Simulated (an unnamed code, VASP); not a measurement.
## One calculation of TiC, two programs

```
CELL_PARAMETERS angstrom
0.00000 2.16400 2.13154
2.16400 0.00000 2.13154
2.16400 2.16400 0.00000
ATOMIC_POSITIONS crystal
Ti 0.00000 0.00000 0.00000
C 0.50000 0.50000 0.50000
```

Change from the starting cell: strain +0.000 along x and y, -0.015 along z, atoms carried along.

Alike in both runs: task single point; functional r2SCAN; k mesh 18 × 18 × 18; occupations gaussian, width 0.15 eV; no spin polarisation.

|  | VASP | unnamed code |
| --- | --- | --- |
| version | VASP 6.6.1 | unnamed code |
| potentials or method | VASP PAW PBE potentials, release 64 (Ti_sv, C) | scalar-relativistic, plane waves, PAW |
| plane-wave cutoff (eV) | 520 | 500 |
| valence electrons in the cell | 16 | 16 |

```tsv
	VASP	unnamed code	unnamed code less VASP
gap on the k mesh at the Fermi level (eV)	none	none	-
pressure (GPa)	5.2	4.2	-0.98
traceless stress, the component that is largest in VASP (GPa)	4.49	4.44	-0.055
```

VASP's potentials were made for PBE, not for r2SCAN. A gap of «none» marks a metal or a gap that the smearing closes.

Cost of the runs:

- unnamed code: 13 s of wall time on 1 thread of an Intel Xeon at 2.7 GHz, started by `dft run input.yaml --threads 1 --pin off --max-ram 2560MiB --backend cpu --events-out ev --progress --plain --runs-dir out`.

Each run was timed once on a shared host, so it is rough. A time includes anything else that the run computed. The unnamed code was a development build.
